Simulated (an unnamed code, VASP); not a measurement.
# Br in VASP and in the unnamed code

INCAR

```
SYSTEM = Br
PREC = Accurate
ENCUT = 600
EDIFF = 1E-7
ISMEAR = 0
SIGMA = 0.1
LREAL = .FALSE.
LASPH = .TRUE.
NELM = 100
ALGO = Normal
ISIF = 3
LWAVE = .FALSE.
LCHARG = .FALSE.
GGA = PE
IBRION = 2
NSW = 100
EDIFFG = -0.01
```

KPOINTS

```
regular mesh
0
G
  12 12 6
  0 0 0
```

File POSCAR:

```
Br
1.0
    4.8959661692      0.0000000000      0.0000000000
   -2.4479830846      4.2400310786      0.0000000000
    0.0000000000      0.0000000000      8.9934628854
Br
4
Direct
    0.0000000000      0.0000000000      0.2500000000
    0.0000000000      0.0000000000      0.7500000000
    0.3333333333      0.6666666667      0.7500000000
    0.6666666667      0.3333333333      0.2500000000
```

Input for the unnamed code:

```yaml
crystal:
  lattice:
    - [4.8959661692, 0.0, 0.0]
    - [-2.4479830846, 4.2400310786, 0.0]
    - [0.0, 0.0, 8.9934628854]
  atoms:
    - { symbol: Br, position: [0.0, 0.0, 0.25] }
    - { symbol: Br, position: [0.0, 0.0, 0.75] }
    - { symbol: Br, position: [0.3333333333, 0.6666666667, 0.75] }
    - { symbol: Br, position: [0.6666666667, 0.3333333333, 0.25] }
basis:
  ecutwfc: 420
kpoints:
  mp_grid: { grid: [12, 12, 6] }
hamiltonian:
  xc: pbe
scf:
  occupations: { method: gaussian, width: 0.1 }
output:
  forces: true
  stress: true
  eigenvalues: true
relax:
  adjacent_minimum: "off"
  f_tol: 0.01
  max_steps: 80
  cell: { stress_tol: 0.05 }
```

Alike in both runs: task relaxation of cell and atoms; functional PBE; k mesh 12 × 12 × 6; occupations gaussian, width 0.1 eV; no spin polarisation.

```csv
,VASP,unnamed code
version,VASP 6.6.1,unnamed code
potentials or method,"VASP PAW PBE potentials, release 64 (Br)","scalar-relativistic, plane waves, PAW"
plane-wave cutoff (eV),600,420
valence electrons in the cell,28,28
```

The unnamed code gave:

| Property | Result |
| --- | --- |
| gap on the k mesh at the Fermi level, each at its own relaxed structure (eV) | none |
| relaxed volume (Å³/atom) | 46.99 |
| relaxed length of the cell vector where the two differ most in proportion (Å) | 9.001 |

Question: Estimate VASP's values.

Answer: gap on the k mesh at the Fermi level, each at its own relaxed structure (eV): none; relaxed volume (Å³/atom): 46.99; relaxed length of the cell vector where the two differ most in proportion (Å): 8.996.

A gap of «none» marks a metal or a gap that the smearing closes.
